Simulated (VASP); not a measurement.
Here is a VASP 6.6.1 calculation.

Contents of INCAR:

```
  ALGO = Normal
  AMIX = 0.1
  AMIX_MAG = 0.4
  BMIX = 1E-4
  BMIX_MAG = 1E-4
  DIPOL = 0.5 0.5 0.511
  EDIFF = 1E-6
  ENCUT = 450
  GGA = PS
  GGA_COMPAT = F
  IDIPOL = 3
  ISIF = 2
  ISMEAR = 0
  ISPIN = 2
  KPAR = 4
  LASPH = T
  LCHARG = T
  LDIPOL = T
  LMAXMIX = 4
  LORBIT = 11
  LREAL = F
  LVACPOTAV = T
  LVHAR = T
  LWAVE = F
  MAGMOM = 1.94 1.87 1.83 1.86 1.92 1
  NBANDS = 36
  NELM = 300
  NELMDL = -8
  PREC = Accurate
  SIGMA = 0.1
```

KPOINTS

```
k-points
0
Gamma
  12 12 1
```

Contents of POSCAR:

```
Co5H
1.0
    2.4564239303      0.0000000000      0.0000000000
   -1.2282119652      2.1273255261      0.0000000000
    0.0000000000      0.0000000000     26.9388241190
Co H
5 1
Direct
    0.6666666667      0.3333333333      0.3155297337
    0.3333333333      0.6666666667      0.3892042942
    0.6666666667      0.3333333333      0.4631036639
    0.3333333333      0.6666666667      0.5374086796
    0.6666666667      0.3333333333      0.6089481499
    1.0000000000      1.0000000000      0.7543249592
```

Potentials or basis: VASP PAW PBE potentials, release 64 (Co, H).

Run with:

```bash
$ cat potpaw_PBE.64/Co/POTCAR potpaw_PBE.64/H/POTCAR > POTCAR
$ mpirun -np 4 vasp_std > vasp.out
```

What does it give for the site moments?

Co +1.72, +1.64, +1.60, +1.63, +1.71; H +0.06 μB.

What does it give for the net moment?

8.43 μB per cell.

What does it give for the largest force?

0.358 eV/Å.

Forces on the atoms (eV/Å):
```
Co   0.000  0.000  0.358
Co   0.000  0.000 -0.325
Co   0.000  0.000  0.006
Co   0.000  0.000 -0.008
Co   0.000  0.000  0.021
H    0.000  0.000 -0.053
```

Caveat: the PAW data sets were made with another functional, which shifts forces and pressure a little.

The PBEsol single point behind this (6 atoms in its input) took 5.1 min of wall time on 4 MPI ranks of Intel Xeon Platinum 8259CL (Skylake/Cascade Lake). The host was shared, so the time is rough.
